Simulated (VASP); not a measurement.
Ge3Pd, 4 atoms in the cell. Symmetry: Pm-3m, No. 221, cubic system. Conventional cell: a = 4.142 Å, b = 4.142 Å, c = 4.142 Å, α = 90.00°, β = 90.00°, γ = 90.00°. Pd (site symmetry m-3m) has 12 Ge at 2.93 Å within 3.9 Å. Within 3.9 Å of Ge (site symmetry 4/mmm) lie 4 Pd at 2.93 Å and 8 Ge at 2.93 Å. 

| Property | Result |
| --- | --- |
| Program | VASP 6.6.1 |
| Task | single point |
| Functional | PBEsol |
| Potentials or basis | VASP PAW PBE potentials, release 64 (Pd, Ge_d) |
| Cutoff | 520 eV |
| k mesh | 7 × 7 × 7 |
| Occupations | fermi-dirac, width 0.05 eV |
| Spin | non-collinear spin, zero start, spin-orbit coupling |
| Starting moments | [[0.0, 0.0, 0.0], [0.0, 0.0, 0.0], [0.0, 0.0, 0.0], [0.0, 0.0, 0.0]] μB |
| Dipole correction | no |
| Further INCAR settings | ALGO = Normal; EDIFF = 1e-06; NBANDS = 66 |

Potentials or basis: VASP PAW PBE potentials, release 64 (Pd, Ge_d).

Run with:

```bash
$ cat potpaw_PBE.64/Pd/POTCAR potpaw_PBE.64/Ge_d/POTCAR > POTCAR
$ mpirun -np 1 vasp_ncl > vasp.out
```

Hardware: 1 thread of Intel Xeon 8481C, with other jobs on the host.

Q: Estimate the wall time of this run.

A: It took 3.7 min on 1 thread of Intel Xeon 8481C, on a shared host, peak memory 0.38 GiB. Counts: scf iterations 14, k points 20.
